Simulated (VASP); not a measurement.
# TiO2 (Fm-3m) in VASP: notebook

The runs below take TiO2 through single point, with r2SCAN, PBE.

All numbers are computed with VASP 6.6.1; they aren't measurements. Logs are shortened: lines on timing, memory, paths and dates and some standing lists are left out, and cuts for length are marked.

### 1 The cell of the first run

The structure is cubic, space group Fm-3m (No. 225). Conventional cell: a = 4.794 Å, b = 4.794 Å, c = 4.794 Å, α = 90.00°, β = 90.00°, γ = 90.00°. Within 2.7 Å of Ti (site symmetry m-3m) lie 8 O at 2.08 Å. O (site symmetry -43m) has 4 Ti at 2.08 Å and 6 O at 2.40 Å within 2.7 Å.

### 2 Single point, r2SCAN

Contents of POSCAR:

```
TiO2
1.0
    0.0000000000      2.3968272579      2.3968272579
    2.3968272579      0.0000000000      2.3968272579
    2.3968272579      2.3968272579      0.0000000000
Ti O
1 2
Direct
    0.0000000000      0.0000000000      0.0000000000
    0.2500000000      0.2500000000      0.2500000000
    0.7500000000      0.7500000000      0.7500000000
```

Contents of INCAR.step1:

```
PREC     = Accurate       # precision mode
ENCUT    = 660            # plane-wave cutoff, eV
ISMEAR   = 0              # smearing method
SIGMA    = 0.01           # smearing width, eV
LREAL    = False          # projectors in reciprocal space
LASPH    = True           # aspherical terms in the spheres
NELM     = 120            # most SCF steps
NBANDS   = 19             # bands
GGA      = PE             # functional
ALGO     = Normal         # electronic algorithm
EDIFF    = 1E-5           # SCF threshold, eV
LWAVE    = True           # write WAVECAR
LCHARG   = False          # write CHGCAR
GGA_COMPAT= False
```

Contents of INCAR.step2:

```
PREC     = Accurate       # precision mode
ENCUT    = 660            # plane-wave cutoff, eV
EDIFF    = 1E-6           # SCF threshold, eV
ISMEAR   = 0              # smearing method
SIGMA    = 0.01           # smearing width, eV
LREAL    = False          # projectors in reciprocal space
LASPH    = True           # aspherical terms in the spheres
NELM     = 120            # most SCF steps
ALGO     = Normal         # electronic algorithm
ISIF     = 2              # what is computed and relaxed
LWAVE    = False          # write WAVECAR
LCHARG   = True           # write CHGCAR
METAGGA  = R2SCAN         # meta-GGA
LMIXTAU  = True         
LELF     = True           # ELF
LVHAR    = True         
NBANDS   = 19             # bands
ISTART   = 1            
GGA_COMPAT= False
```

Contents of KPOINTS:

```
Automatic mesh
0
Gamma
  4 4 4
```

Potentials or basis: VASP PAW PBE potentials, release 64 (Ti_sv, O).

The run is started by

```bash
cat potpaw_PBE.64/Ti_sv/POTCAR potpaw_PBE.64/O/POTCAR > POTCAR
cp INCAR.step1 INCAR
mpirun -np 1 vasp_std > vasp.out
cp INCAR.step2 INCAR
mpirun -np 1 vasp_std > vasp.out
```

OUTCAR:

```text
PREC = Accurate
   ENCUT = 660
   EDIFF = 1E-6
   ISMEAR = 0
   LREAL = False
   LASPH = True
   NELM = 120
   ISIF = 2
   METAGGA = R2SCAN
   ISTART = 1

 ion  position               nearest neighbor table
   1  0.000  0.000  0.000-   3 2.08   3 2.08   3 2.08   2 2.08   3 2.08   2 2.08   2 2.08   2 2.08

   2  0.250  0.250  0.250-   1 2.08   1 2.08   1 2.08   1 2.08
   3  0.750  0.750  0.750-   1 2.08   1 2.08   1 2.08   1 2.08

  LATTYP: Found a face centered cubic cell.
 ALAT       =     4.7936545158

  Lattice vectors:

 A1 = (   0.0000000000,   2.3968272579,   2.3968272579)
 A2 = (   2.3968272579,   0.0000000000,   2.3968272579)
 A3 = (   2.3968272579,   2.3968272579,   0.0000000000)

Analysis of symmetry for initial positions (statically):
=====================================================================
 Subroutine PRICEL returns:
 Original cell was already a primitive cell.

 Routine SETGRP: Setting up the symmetry group for a
 face centered cubic supercell.

 Subroutine GETGRP returns: Found 48 space group operations
 (whereof 48 operations were pure point group operations)
 out of a pool of 48 trial point group operations.

The static configuration has the point symmetry O_h .

Analysis of symmetry for dynamics (positions and initial velocities):
=====================================================================
 Subroutine PRICEL returns:
 Original cell was already a primitive cell.

 Routine SETGRP: Setting up the symmetry group for a
 face centered cubic supercell.

 Subroutine GETGRP returns: Found 48 space group operations
 (whereof 48 operations were pure point group operations)
 out of a pool of 48 trial point group operations.

The dynamic configuration has the point symmetry O_h .

 Subroutine INISYM returns: Found 48 space group operations
 (whereof 48 operations are pure point group operations),
 and found     1 'primitive' translations

----------------------------------------------------------------------------------------

                                     Primitive cell

  volume of cell :      27.5385

  direct lattice vectors                    reciprocal lattice vectors
[... 64 lines left out ...]
   ISTART =      1    job   : 0-new  1-cont  2-samecut
   ICHARG =      0    charge: 1-file 2-atom 10-const
   ISPIN  =      1    spin polarized calculation?
   LNONCOLLINEAR =      F non collinear calculations
   LSORBIT =      F    spin-orbit coupling
   LASPH  =      T    aspherical Exc in radial PAW
   ENCUT  =  660.0 eV  48.51 Ry    6.96 a.u.   7.10  7.10  7.10*2*pi/ulx,y,z
   NELM   =    120;   NELMIN=  2; NELMDL=  0     # of ELM steps
   EDIFF  = 0.1E-05   stopping-criterion for ELM
   LREAL  =      F    real-space projection
   EDIFFG = 0.1E-04   stopping-criterion for IOM
   NSW    =      0    number of steps for IOM
   IBRION =     -1    ionic relax: 0-MD 1-quasi-New 2-CG
   NFREE  =      0    steps in history (QN), initial steepest desc. (CG)
   ISIF   =      2    stress and relaxation
   ISYM   =      2    0-nonsym 1-usesym 2-fastsym
   POTIM  = 0.5000    time-step for ionic-motion
   TEBEG  =    0.0;   TEEND  =   0.0 temperature during run
   PSTRESS=    0.0 pullay stress
   NELECT =      24.0000    total number of electrons
   NUPDOWN=      -1.0000    fix difference up-down
   EMIN   =  10.00;   EMAX   =-10.00  energy-range for DOS
   EFERMI =   0.00;   METHOD = LEGACY
   ISMEAR =     0;   SIGMA  =   0.01  broadening in eV -4-tet -1-fermi 0-gaus
   EFERMI_NEDOS =   21; number of points for ismear=-14 and -15
   IALGO  =     38    algorithm
   IMIX   =      4    mixing-type and parameters
     AMIX     =   0.40;   BMIX     =  1.00
     AMIX_MAG =   1.60;   BMIX_MAG =  1.00
  volume/ion in A,a.u.               =       9.18        61.95
  Fermi-wavevector in a.u.,A,eV,Ry     =   1.563742  2.955044 33.270189  2.445290
  Thomas-Fermi vector in A             =   2.666469
   LORBIT       =      0    0 simple, 1 ext, 2 COOP (PROOUT), +10 PAW based schemes
   METAGGA = R2SCAN    functional components
   LHFCALC =     F    Hartree Fock is set to
   AEXX    =    0.0000 exact exchange contribution
   IVDW    =     0    specifies the selected vdW correction
   LEPSILON=     F    determine dielectric tensor
   LRPA    =     F    only Hartree local field effects (RPA)
 non-spin polarized calculation
 Gauss-broadening in eV      SIGMA  =   0.01
  energy-cutoff  :      660.00
  volume of cell :       27.54
 maximum number of plane-waves:      1068
   NGX = 15   NGY = 15   NGZ = 15

 number of electron      23.9999996 magnetization

 Free energy of the ion-electron system (eV)
  ---------------------------------------------------
  ext. energy  EPLUGINS =         0.00000000
  ---------------------------------------------------
  free energy    TOTEN  =       -34.11185359 eV

  energy without entropy =      -34.11185359  energy(sigma->0) =      -34.11185359

 E-fermi :   7.2371     XC(G=0): -13.0575

 val. band max:        7.1209365540   @ k =   0.5000   0.5000   0.0000
 cond. band min:       8.6638610935   @ k =   0.0000   0.0000   0.0000
 fundamental gap:      1.5429245395
 Fermi energy:         7.2370931037

 k-point     1 :       0.0000    0.0000    0.0000
  band No.  band energies     occupation
      1     -52.8840      2.00000
      2     -27.9180      2.00000
      3     -27.9180      2.00000
      4     -27.9180      2.00000
      5     -13.6370      2.00000
      6      -9.8213      2.00000
[... 153 lines left out ...]
      6     -11.5382      2.00000
[... 11 lines left out ...]
     18      19.3036      0.00000
     19      24.1449      0.00000

------------------------ aborting loop because EDIFF is reached ----------------------------------------

  FORCE on cell =-STRESS in cart. coord.  units (eV):
  Direction    XX          YY          ZZ          XY          YZ          ZX
  --------------------------------------------------------------------------------------
  -------------------------------------------------------------------------------------
  Total        0.2017675      0.2017675      0.2017675     -0.0000000      0.0000000     -0.0000000
  in kB       11.7387445     11.7387445     11.7387445     -0.0000000      0.0000000     -0.0000000
  external PRESSURE =      11.7387445 kB  Pullay stress =       0.0000000 kB

 VOLUME and BASIS-vectors are now :
 -----------------------------------------------------------------------------
  energy-cutoff  :      660.00
  volume of cell :       27.54
      direct lattice vectors                 reciprocal lattice vectors
     0.000000000  2.396827258  2.396827258    -0.208609110  0.208609110  0.208609110
     2.396827258  0.000000000  2.396827258     0.208609110 -0.208609110  0.208609110
     2.396827258  2.396827258  0.000000000     0.208609110  0.208609110 -0.208609110

 POSITION                                       TOTAL-FORCE (eV/Angst)
 -----------------------------------------------------------------------------------
      0.00000      0.00000      0.00000        -0.000000     -0.000000     -0.000000
      1.19841      1.19841      1.19841         0.000000      0.000000      0.000000
      3.59524      3.59524      3.59524        -0.000000     -0.000000     -0.000000
 -----------------------------------------------------------------------------------
    total drift:                                0.000000     -0.000000      0.000000

  FREE ENERGIE OF THE ION-ELECTRON SYSTEM (eV)
  ---------------------------------------------------
  free  energy   TOTEN  =       -34.1118535950 eV

  energy  without entropy=      -34.1118535950  energy(sigma->0) =      -34.11185359
```

OUTCAR.step1:

```text
PREC = Accurate
   ENCUT = 660
   ISMEAR = 0
   LREAL = False
   LASPH = True
[... 382 lines left out ...]
      0.00000      0.00000      0.00000         0.000000      0.000000      0.000000
      1.19841      1.19841      1.19841         0.000000      0.000000      0.000000
      3.59524      3.59524      3.59524        -0.000000     -0.000000     -0.000000
 -----------------------------------------------------------------------------------
    total drift:                               -0.000000     -0.000000      0.000000

  FREE ENERGIE OF THE ION-ELECTRON SYSTEM (eV)
  ---------------------------------------------------
  free  energy   TOTEN  =       -26.0241055428 eV

  energy  without entropy=      -26.0241055428  energy(sigma->0) =      -26.02410554
```

OSZICAR.step1:

```text
N       E                     dE             d eps       ncg     rms          rms(c)
DAV:   1     0.283841636747E+03    0.28384E+03   -0.15660E+04   304   0.183E+03
DAV:   2    -0.134798152963E+02   -0.29732E+03   -0.28196E+03   324   0.461E+02
DAV:   3    -0.349136115911E+02   -0.21434E+02   -0.21231E+02   379   0.126E+02
DAV:   4    -0.356455852456E+02   -0.73197E+00   -0.73054E+00   404   0.206E+01
DAV:   5    -0.356578045713E+02   -0.12219E-01   -0.12216E-01   367   0.271E+00    0.210E+01
DAV:   6    -0.266592882679E+02    0.89985E+01   -0.41880E+01   371   0.759E+01    0.971E+00
DAV:   7    -0.263032664918E+02    0.35602E+00   -0.10650E+01   374   0.292E+01    0.616E+00
DAV:   8    -0.261259625735E+02    0.17730E+00   -0.36076E-01   343   0.608E+00    0.419E+00
DAV:   9    -0.262238394522E+02   -0.97877E-01   -0.24143E+00   359   0.140E+01    0.400E+00
DAV:  10    -0.260383003415E+02    0.18554E+00   -0.71108E-01   381   0.731E+00    0.116E+00
DAV:  11    -0.260281546382E+02    0.10146E-01   -0.41647E-02   356   0.180E+00    0.675E-01
DAV:  12    -0.260241111694E+02    0.40435E-02   -0.16773E-02   337   0.131E+00    0.847E-02
DAV:  13    -0.260244600982E+02   -0.34893E-03   -0.21418E-03   337   0.335E-01    0.164E-01
DAV:  14    -0.260241285625E+02    0.33154E-03   -0.10321E-03   379   0.308E-01    0.588E-02
DAV:  15    -0.260241235062E+02    0.50563E-05   -0.14282E-04   340   0.991E-02    0.348E-02
DAV:  16    -0.260241103107E+02    0.13195E-04   -0.17742E-05   249   0.445E-02    0.181E-02
DAV:  17    -0.260241055428E+02    0.47679E-05   -0.16165E-05   229   0.401E-02
   1 F= -.26024106E+02 E0= -.26024106E+02  d E =-.186675E-56
```

It took 28 s on 1 thread of Intel Xeon Platinum 8375C at 2.90GHz (Ice Lake), shared host; peak memory 0.16 GiB.

What came out:

```yaml
Free_energy: -34.1119 eV
Pressure: 1.2 GPa
Band_gap_on_the_k_mesh: 1.54 eV (least direct gap 2.24 eV)
```

Caveat: the k points lie up to 0.57 Å⁻¹ apart; the structure was generated, so it needn't be the stable form of TiO2; the PAW data sets were made with another functional, which shifts forces and pressure a little. A k mesh can miss the band edges.

### 3 Single point, PBE

Contents of INCAR:

```
SYSTEM = TiO2
ALGO = Normal
EDIFF = 1E-6
ENCUT = 600
GGA = PE
GGA_COMPAT = .False.
ISIF = 2
ISMEAR = 0
LASPH = .True.
LCHARG = .False.
LREAL = .False.
LWAVE = .False.
NBANDS = 19
NELM = 120
PREC = Accurate
SIGMA = 0.01
```

Contents of KPOINTS:

```
k-points
0
Gamma
  6 6 6
  0 0 0
```

POSCAR is that of step 2.

Potentials or basis: VASP PAW PBE potentials, release 64 (Ti_sv, O).

The run is started by

```bash
cat potpaw_PBE.64/Ti_sv/POTCAR potpaw_PBE.64/O/POTCAR > POTCAR
mpirun -np 1 vasp_std > vasp.out
```

Run time: 14 s. Hardware: 1 thread of Intel Xeon Platinum 8375C at 2.90GHz (Ice Lake), shared host; peak memory 0.15 GiB.

It converged, with:

```
Free energy            : -26.0214 eV
Pressure               : 6.5 GPa
Band gap on the k mesh : 1.13 eV (least direct gap 1.84 eV)
```

Levels at points of the mesh, in eV from the valence-band top:
```tsv
k point	band 9	band 10	band 11	band 12	band 13	band 14	band 15	band 16
(0.00, 0.00, 0.00)	-6.03	-0.87	-0.87	-0.87	1.13	1.13	5.38	5.38
(0.50, 0.00, 0.00)	-3.39	-3.28	-2.54	-2.54	1.48	1.48	2.87	4.97
(0.50, 0.50, 0.00)	-4.63	-2.10	-2.10	0.00	1.84	1.84	2.89	4.17
```

Caveat: the cell stands under pressure; the structure was generated, so it needn't be the stable form of TiO2. A k mesh can miss the band edges.

### 4 Single point, PBE

Changes to INCAR since step 3:

```diff
@@ -9,4 +9,6 @@
 LASPH = .True.
-LCHARG = .False.
+LCHARG = .True.
+LELF = .True.
 LREAL = .False.
+LVHAR = .True.
 LWAVE = .False.
```

Contents of KPOINTS:

```
k-points
0
Gamma
  10 10 10
  0 0 0
```

POSCAR is that of step 3.

The run is started by

```bash
cat potpaw_PBE.64/Ti_sv/POTCAR potpaw_PBE.64/O/POTCAR > POTCAR
mpirun -np 1 vasp_std > vasp.out
```

Run time: 34 s. Hardware: 1 thread of Intel Xeon Platinum 8375C at 2.90GHz (Ice Lake), shared host; peak memory 0.17 GiB.

It converged, with:

```
Free energy            : -26.0215 eV
Pressure               : 6.5 GPa
Band gap on the k mesh : 1.13 eV (least direct gap 1.84 eV)
```

Levels at points of the mesh, in eV from the valence-band top:
```csv
k point,band 10,band 11,band 12,band 13,band 14,band 15
"(0.00, 0.00, 0.00)",-0.87,-0.87,-0.87,1.13,1.13,5.38
"(0.50, 0.00, 0.00)",-3.28,-2.54,-2.54,1.48,1.48,2.87
"(0.50, 0.50, 0.00)",-2.10,-2.10,0.00,1.84,1.84,2.89
```

Caveat: the cell stands under pressure; the structure was generated, so it needn't be the stable form of TiO2. A k mesh can miss the band edges.

### 5 Summary

```csv
level,k mesh,cutoff (eV),gap on the mesh (eV),pressure (GPa)
r2SCAN,4 × 4 × 4,660,1.54,1.2
PBE,6 × 6 × 6,600,1.13,6.5
PBE,10 × 10 × 10,600,1.13,6.5
```

Alike in all rows: task single point; potentials or basis VASP PAW PBE potentials, release 64 (Ti_sv, O); no spin polarisation; cell as given; smearing gaussian 0.01 eV.

Caveats: some runs use coarse meshes; the structure was generated, so it needn't be the stable form of TiO2; the cell stands under pressure (at least some runs); the PAW data sets were made with another functional, which shifts forces and pressure a little (at least some runs).

Total energies depend on the potentials used, so only differences within one code and one set of settings carry meaning.
